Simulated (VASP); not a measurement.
# Ho2O: single point with PBE

Ho2O:

```
Ho O
1.0
     6.61804    0.00000    0.00000
    -3.30902    5.73140    0.00000
     0.00000    0.00000    3.06286
Ho O
4 2
Direct
  0.50000 0.50000 0.00000
  0.00000 0.00000 0.50000
  0.00000 0.50000 0.00000
  0.50000 0.00000 0.00000
  0.33333 0.66667 0.50000
  0.66667 0.33333 0.50000
```

The cell was built from a structure type or drawn by symmetry, and may not be a known phase.

```json
{"Program": "VASP 6.6.1", "Task": "single point", "Functional": "PBE", "Potentials or basis": "VASP PAW PBE potentials, release 64 (Ho_3, O), 4f in core", "Cutoff": "600 eV", "k mesh": "4 × 4 × 4", "Occupations": "gaussian, width 0.2 eV", "Spin": "no spin polarisation"}
```

- Pressure: 0.9 GPa
- Band gap on the k mesh: zero (bands 24 and 25 overlap by 0.69 eV)

Stress tensor (GPa, compression positive):
```
1.17 0.00 0.00
0.00 1.17 0.00
0.00 0.00 0.39
```

Levels at points of the mesh, in eV from the Fermi level:
| k point | band 20 | band 21 | band 22 | band 23 | band 24 | band 25 | band 26 | band 27 | band 28 | band 29 |
| --- | --- | --- | --- | --- | --- | --- | --- | --- | --- | --- |
| (0.00, 0.00, 0.00) | -4.65 | -4.16 | -1.50 | -1.01 | -1.01 | 0.00 | 0.00 | 0.02 | 1.31 | 1.31 |
| (0.50, 0.00, 0.00) | -4.57 | -3.20 | -1.88 | -0.89 | -0.83 | -0.25 | 0.35 | 0.38 | 0.46 | 0.76 |
| (0.00, 0.00, 0.50) | -4.65 | -0.88 | -0.33 | -0.33 | -0.33 | -0.33 | 0.06 | 0.06 | 0.27 | 1.71 |
| (0.50, 0.00, 0.50) | -4.92 | -1.83 | -1.23 | -1.05 | 0.01 | 0.28 | 0.51 | 1.18 | 1.53 | 2.09 |

It took 49 s on 1 thread of Intel(R) Xeon(R) Platinum 8488C (Sapphire Rapids) (shared host), peak memory 0.26 GiB.

Caveat: the k points lie up to 0.51 Å⁻¹ apart, too coarse for converged energies and pressures of a metal; spin-orbit coupling is left out, which moves the levels of the heavy elements; the 4f electrons are frozen in the core, so they carry no moment and show no levels; the run has no spin polarisation. With open d or f shells a metallic result of PBE can be an artefact of self-interaction; +U or a hybrid may open a gap.
